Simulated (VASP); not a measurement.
ZnIF, a slab with vacuum:

```
Zn F I
1.0
     3.61721    0.00000    0.00000
    -1.80860    3.13259    0.00000
     0.00000    0.00000   29.23908
Zn F I
1 1 1
Cartesian
  0.0000 2.0884 9.2894
  1.8086 1.0442 10.2795
  1.8086 1.0442 7.4311
```

Base run:

* Program: VASP 6.6.1
* Functional: r2SCAN
* Potentials or basis: VASP PAW PBE potentials, release 64 (Zn, F, I)
* Cutoff: 520 eV
* k mesh: 12 × 12 × 1
* Occupations: gaussian, width 0.01 eV
* Spin: no spin polarisation

Its results: band gap on the k mesh 0.58 eV; largest force 0.019 eV/Å.

Problem. The run is repeated on the same cell with these changes: functional from r2SCAN to PBE. What comes out?

Solution. Band gap on the k mesh 0.24 eV; largest force 0.199 eV/Å.

Caveats: semilocal functionals underestimate gaps, and a narrow one can read as zero; spin-orbit coupling is left out, which moves the levels of the heavy elements; the PAW data sets were made with another functional, which shifts forces and pressure a little (at least some runs).

A k mesh can miss the band edges.

Wall times with 3 atoms in the input: PBE single point, 1.8 min; r2SCAN single point, 7.4 min. They ran on one MPI rank of AMD EPYC 9R45 (Zen 5). Launch command: `mpirun -np 1 vasp_std > vasp.out`. Each time covers all that its run computed. The hosts were shared with other jobs, which can slow a run.
